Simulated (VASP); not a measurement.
# Zr12H (a cell with a defect) in VASP: notebook

Runs on Zr12H (a cell with a defect). Level: PBE. Tasks: single point.

Everything below comes from runs of VASP 6.6.1. Logs are shortened: lines on timing, memory, paths and dates and some standing lists are left out, and cuts for length are marked.

### Step 1. The cell of the first run

The cell holds a defect, 13 atoms: a = 6.460 Å, b = 9.690 Å, c = 5.145 Å, α = 90.00°, β = 90.00°, γ = 120.00°.

### Step 2. Single point, PBE

INCAR

```
SYSTEM = Zr12H
ALGO = Normal ; EDIFF = 1E-7
ENCUT = 520 ; GGA = PE
ISIF = 2 ; ISMEAR = 0
LASPH = .True. ; LCHARG = .False.
LREAL = .False. ; LWAVE = .False.
NBANDS = 84 ; NELM = 100
PREC = Accurate ; SIGMA = 0.1
```

KPOINTS

```
k-points
0
Gamma
  3 2 3
  0 0 0
```

POSCAR

```
Zr12H
1.0
    6.4600000000      0.0000000000      0.0000000000
   -4.8450000000      8.3917860000      0.0000000000
    0.0000000000      0.0000000000      5.1453900000
Zr H
12 1
Direct
    0.0012588111     -0.0022296334     -0.0035722508
    0.1744193125      0.2240577280      0.4920958282
    0.0041773250      0.3378532332     -0.0013552937
    0.1679245101      0.5572111163      0.4988768827
    0.0010495816      0.6682897970      0.0043200086
    0.1623084580      0.8862228690      0.5031136655
    0.4916342999     -0.0020798730      0.0094434595
    0.6648330274      0.2243216138      0.5055334215
    0.5039296706      0.3357537571     -0.0015624655
    0.6645433527      0.5536308857      0.4975063025
    0.4978224903      0.6649487133      0.0030752312
    0.6623868386      0.8841944746      0.5033209875
    0.8332148221      0.1111125183      0.7506881226
```

Potentials or basis: VASP PAW PBE potentials, release 64 (Zr_sv, H).

Command:

```console
cat potpaw_PBE.64/Zr_sv/POTCAR potpaw_PBE.64/H/POTCAR > POTCAR
mpirun -np 1 vasp_std > vasp.out
```

OUTCAR:

```text
SYSTEM = Zr12H
   EDIFF = 1E-7
   ENCUT = 520
   GGA = PE
   ISIF = 2
   ISMEAR = 0
   LASPH = .True.
   LREAL = .False.
   NELM = 100
   PREC = Accurate

 ion  position               nearest neighbor table
   1  0.001  0.998  0.996-  13 2.28   6 3.13  12 3.17   7 3.17   2 3.18   6 3.19   5 3.19   2 3.22
                            12 3.22  11 3.24   9 3.26   3 3.29   7 3.29
   2  0.174  0.224  0.492-  13 2.33   9 3.14   8 3.17   3 3.18   1 3.18  10 3.18   9 3.19   1 3.22
                             3 3.23   6 3.24   4 3.25   8 3.29  12 3.30
   3  0.004  0.338  0.999-  13 2.29   4 3.16   4 3.16   8 3.17   2 3.18  11 3.18   5 3.21   9 3.22
                             8 3.23   2 3.23   9 3.24   1 3.29   7 3.30
   4  0.168  0.557  0.499-  11 3.15   5 3.16   3 3.16   3 3.16  12 3.18  11 3.18   5 3.20   6 3.21
                            10 3.23  10 3.23   8 3.24   2 3.25
   5  0.001  0.668  0.004-   6 3.15   4 3.16  10 3.16   6 3.16   7 3.18   1 3.19   4 3.20   3 3.21
                            10 3.22   9 3.22  11 3.23  11 3.23
   6  0.162  0.886  0.503-   1 3.13   7 3.14   5 3.15   5 3.16   1 3.19   7 3.19   4 3.21  10 3.22
                            12 3.22   2 3.24  12 3.24   8 3.26
   7  0.492  0.998  0.009-  13 2.33   6 3.14   1 3.17  12 3.18   5 3.18   8 3.18   6 3.19   8 3.21
                            12 3.23   9 3.24  11 3.25   1 3.29   3 3.30
   8  0.665  0.224  0.506-  13 2.27   9 3.13   2 3.17   3 3.17   7 3.18   9 3.19  10 3.19   7 3.21
                             3 3.23   4 3.24   6 3.26  12 3.29   2 3.29
   9  0.504  0.336  0.998-   8 3.13   2 3.14  10 3.15  10 3.16   8 3.19   2 3.19  11 3.21   5 3.22
                             3 3.22   7 3.24   3 3.24   1 3.26
  10  0.665  0.554  0.498-   9 3.15  11 3.16   5 3.16   9 3.16   2 3.18   8 3.19  11 3.20  12 3.21
                             5 3.22   6 3.22   4 3.23   4 3.23
  11  0.498  0.665  0.003-   4 3.15  10 3.16  12 3.16  12 3.16   3 3.18   4 3.18  10 3.20   9 3.21
                             5 3.23   5 3.23   1 3.24   7 3.25
  12  0.662  0.884  0.503-  13 2.29  11 3.16  11 3.16   1 3.17   7 3.18   4 3.18  10 3.21   6 3.22
                             1 3.22   7 3.23   6 3.24   8 3.29   2 3.30
  13  0.833  0.111  0.751-   8 2.27   1 2.28  12 2.29   3 2.29   2 2.33   7 2.33

  LATTYP: Found a simple monoclinic cell.
 ALAT       =     6.4600000000
 B/A-ratio  =     0.7965000000
 C/A-ratio  =     1.3228756308
 COS(beta)  =    -0.1889822400

  Lattice vectors:

 A1 = (   6.4600000000,   0.0000000000,   0.0000000000)
 A2 = (   0.0000000000,   0.0000000000,   5.1453900000)
 A3 = (  -1.6150000000,  -8.3917860000,   0.0000000000)

Analysis of symmetry for initial positions (statically):
=====================================================================
 Subroutine PRICEL returns:
 Original cell was already a primitive cell.

 Routine SETGRP: Setting up the symmetry group for a
 simple monoclinic supercell.
[... 164 lines left out ...]
     AMIX     =   0.40;   BMIX     =  1.00
     AMIX_MAG =   1.60;   BMIX_MAG =  1.00
  volume/ion in A,a.u.               =      21.46       144.80
  Fermi-wavevector in a.u.,A,eV,Ry     =   1.316323  2.487490 23.574895  1.732706
  Thomas-Fermi vector in A             =   2.446443
   LORBIT       =      0    0 simple, 1 ext, 2 COOP (PROOUT), +10 PAW based schemes
   GGA     = PE    functional components
   LHFCALC =     F    Hartree Fock is set to
   AEXX    =    0.0000 exact exchange contribution
   IVDW    =     0    specifies the selected vdW correction
   LEPSILON=     F    determine dielectric tensor
   LRPA    =     F    only Hartree local field effects (RPA)
 non-spin polarized calculation
 Gauss-broadening in eV      SIGMA  =   0.10
  energy-cutoff  :      520.00
  volume of cell :      278.94
 maximum number of plane-waves:      7545
   NGX = 25   NGY = 37   NGZ = 19

 number of electron     145.0000000 magnetization

 Free energy of the ion-electron system (eV)
  ---------------------------------------------------
  ext. energy  EPLUGINS =         0.00000000
  ---------------------------------------------------
  free energy    TOTEN  =      -105.76255259 eV

  energy without entropy =     -105.64704207  energy(sigma->0) =     -105.70479733

 E-fermi :   9.0515     XC(G=0): -11.1340

 val. band max:        9.0470170342   @ k =   0.3333   0.0000   0.3333
 cond. band min:       9.0529660979   @ k =   0.0000   0.5000   0.3333
 fundamental gap:      0.0059490637
 Fermi energy:         9.0514754309

 k-point     1 :       0.0000    0.0000    0.0000
  band No.  band energies     occupation
      1     -39.7659      2.00000
      2     -39.6904      2.00000
      3     -39.6555      2.00000
      4     -39.6516      2.00000
      5     -39.6370      2.00000
      6     -39.6291      2.00000
[... 859 lines left out ...]
     83       9.7129      0.00000
     84      10.0799      0.00000

------------------------ aborting loop because EDIFF is reached ----------------------------------------

  FORCE on cell =-STRESS in cart. coord.  units (eV):
  Direction    XX          YY          ZZ          XY          YZ          ZX
  --------------------------------------------------------------------------------------
  -------------------------------------------------------------------------------------
  Total        2.2672323      2.6501962      2.5226131      0.2806711     -0.1527634     -0.0737528
  in kB       13.0227108     15.2224094     14.4895874      1.6121409     -0.8774548     -0.4236270
  external PRESSURE =      14.2449025 kB  Pullay stress =       0.0000000 kB

 VOLUME and BASIS-vectors are now :
 -----------------------------------------------------------------------------
  energy-cutoff  :      520.00
  volume of cell :      278.94
      direct lattice vectors                 reciprocal lattice vectors
     6.460000000  0.000000000  0.000000000     0.154798762  0.089373108  0.000000000
    -4.845000000  8.391786000  0.000000000     0.000000000  0.119164145  0.000000000
     0.000000000  0.000000000  5.145390000     0.000000000  0.000000000  0.194348728

 POSITION                                       TOTAL-FORCE (eV/Angst)
 -----------------------------------------------------------------------------------
     -4.82607      8.37308      5.12701         0.000040     -0.003484      0.011857
      0.04119      1.88024      2.53202        -0.004321      0.002278      0.010062
     -1.60991      2.83519      5.13842        -0.001497      0.003549     -0.003998
     -1.61490      4.67600      2.56692         0.004205     -0.004856      0.002748
     -3.23108      5.60814      0.02223         0.004478      0.005544     -0.000402
     -3.24524      7.43699      2.58872        -0.002869      0.002656     -0.005007
     -1.65897      8.37433      0.04859         0.008765     -0.001800     -0.005747
      3.20798      1.88246      2.60117         0.007170      0.001763     -0.019442
      1.62866      2.81757      5.13735        -0.000856     -0.001265      0.011032
      1.61061      4.64595      2.55986        -0.006136     -0.003692     -0.003695
     -0.00574      5.58011      0.01582        -0.000334      0.002339      0.000094
     -0.00490      7.41997      2.58978        -0.008691     -0.002104      0.000447
      4.84423      0.93243      3.86258         0.000045     -0.000928      0.002052
 -----------------------------------------------------------------------------------
    total drift:                                0.000015      0.000006      0.000006

  FREE ENERGIE OF THE ION-ELECTRON SYSTEM (eV)
  ---------------------------------------------------
  free  energy   TOTEN  =      -105.7625525949 eV

  energy  without entropy=     -105.6470420681  energy(sigma->0) =     -105.70479733
```

stdout:

```text
POSCAR found type information on POSCAR ZrH
 POSCAR found :  2 types and      13 ions
 scaLAPACK will be used
 LDA part: xc-table for (Slater+PW92), standard interpolation
 -----------------------------------------------------------------------------
|                                                                             |
|           W    W    AA    RRRRR   N    N  II  N    N   GGGG   !!!           |
|           W    W   A  A   R    R  NN   N  II  NN   N  G    G  !!!           |
|           W    W  A    A  R    R  N N  N  II  N N  N  G       !!!           |
|           W WW W  AAAAAA  RRRRR   N  N N  II  N  N N  G  GGG   !            |
|           WW  WW  A    A  R   R   N   NN  II  N   NN  G    G                |
|           W    W  A    A  R    R  N    N  II  N    N   GGGG   !!!           |
|                                                                             |
|     Your reciprocal lattice and k-lattice belong to different lattice       |
|     classes:                                                                |
|                                                                             |
|        The reciprocal lattice is simple monoclinic,                         |
|        whereas your k-lattice is hexagonal.                                 |
|                                                                             |
|     Results are often still useful ...                                      |
|                                                                             |
 -----------------------------------------------------------------------------

 POSCAR, INCAR and KPOINTS ok, starting setup
 FFT: planning ... GRIDC
 FFT: planning ... GRID_SOFT
 FFT: planning ... GRID
 WAVECAR not read
 entering main loop
```

Run time: 10 min. Hardware: 1 thread of Intel Xeon Platinum 8375C at 2.90GHz (Ice Lake), shared host; peak memory 0.41 GiB.

Results:

- Free energy: -105.7626 eV
- Pressure: 1.4 GPa
- Largest force: 0.021 eV/Å
- Band gap on the k mesh: zero (an odd number of electrons rules out a gap without spin polarisation)

Forces on the atoms (eV/Å):
```
Zr   0.000 -0.003  0.012
Zr  -0.004  0.002  0.010
Zr  -0.001  0.004 -0.004
Zr   0.004 -0.005  0.003
Zr   0.004  0.006  0.000
Zr  -0.003  0.003 -0.005
Zr   0.009 -0.002 -0.006
Zr   0.007  0.002 -0.019
Zr  -0.001 -0.001  0.011
Zr  -0.006 -0.004 -0.004
Zr   0.000  0.002  0.000
Zr  -0.009 -0.002  0.000
H    0.000 -0.001  0.002
```

Stress tensor (GPa, compression positive):
```
 1.30  0.16 -0.04
 0.16  1.52 -0.09
-0.04 -0.09  1.45
```

Levels at points of the mesh, in eV from the Fermi level:
| k point | band 70 | band 71 | band 72 | band 73 | band 74 | band 75 |
| --- | --- | --- | --- | --- | --- | --- |
| (0.00, 0.00, 0.00) | -0.26 | 0.09 | 0.33 | 0.48 | 0.64 | 0.76 |
| (0.00, 0.50, 0.00) | -0.09 | -0.05 | -0.03 | 0.12 | 0.32 | 0.43 |

Caveat: the k points lie up to 0.41 Å⁻¹ apart, too coarse for converged energies and pressures of a metal.

### Step 3. Single point, PBE

INCAR

```
SYSTEM = Zr12H
PREC = Accurate
ENCUT = 520
EDIFF = 1E-7
ISMEAR = 0
SIGMA = 0.1
LREAL = .FALSE.
LASPH = .TRUE.
NELM = 80
ALGO = Normal
ISIF = 2
LWAVE = .FALSE.
LCHARG = .FALSE.
GGA = PE
NBANDS = 84
```

KPOINTS

```
regular mesh
0
G
  3 2 3
  0 0 0
```

POSCAR

```
Zr12H
1.0
    6.4600000000      0.0000000000      0.0000000000
   -4.8450000000      8.3917860000      0.0000000000
    0.0000000000      0.0000000000      5.1453900000
Zr H
12 1
Direct
    0.0031581851     -0.0021533586      0.0042485449
    0.1729788996      0.2245796555      0.5065200112
    0.0031136492      0.3382452796      0.0027960250
    0.1685669679      0.5576619869      0.5025583905
    0.0018540502      0.6687054523     -0.0023556521
    0.1643277828      0.8868559039      0.4997513468
    0.4939835377     -0.0018470204     -0.0052868819
    0.6637699677      0.2248320547      0.4966293676
    0.5027008143      0.3358629704      0.0013801969
    0.6650635056      0.5540244762      0.5031077604
    0.4983084073      0.6650456846     -0.0022035029
    0.6638604389      0.8844392612      0.4977573026
    0.8331838637      0.1113060436      0.2502468410
```

Potentials or basis: VASP PAW PBE potentials, release 64 (Zr_sv, H).

Command:

```console
cat potpaw_PBE.64/Zr_sv/POTCAR potpaw_PBE.64/H/POTCAR > POTCAR
mpirun -np 1 vasp_std > vasp.out
```

Run time: 8.9 min. Hardware: 1 thread of Intel Xeon Platinum 8375C at 2.90GHz (Ice Lake), shared host; peak memory 0.42 GiB.

Results (log left out):

| Quantity | Value |
| --- | --- |
| Free energy | -105.7625 eV |
| Pressure | 1.4 GPa |
| Largest force | 0.015 eV/Å |
| Band gap on the k mesh | zero (an odd number of electrons rules out a gap without spin polarisation) |

Forces in eV/Å, atoms in the order of the input:
```
Zr   0.004  0.001 -0.003
Zr   0.008  0.001  0.007
Zr   0.005  0.008 -0.004
Zr   0.001 -0.001 -0.001
Zr   0.001 -0.003 -0.003
Zr  -0.006  0.000  0.002
Zr  -0.006 -0.002 -0.014
Zr  -0.004  0.000  0.006
Zr   0.003  0.000 -0.005
Zr   0.000  0.002  0.005
Zr  -0.002  0.000  0.001
Zr  -0.007 -0.007  0.007
H    0.003  0.001  0.002
```

Stress tensor (GPa, compression positive):
```
1.34 0.10 0.04
0.10 1.53 0.08
0.04 0.08 1.47
```

Levels at points of the mesh, in eV from the Fermi level:
```tsv
k point	band 69	band 70	band 71	band 72	band 73	band 74	band 75	band 76
(0.00, 0.00, 0.00)	-0.46	-0.26	0.10	0.33	0.48	0.65	0.75	0.80
(0.00, 0.50, 0.00)	-0.21	-0.09	-0.07	-0.03	0.12	0.33	0.44	0.54
```

Caveat: the k points lie up to 0.41 Å⁻¹ apart, too coarse for converged energies and pressures of a metal.
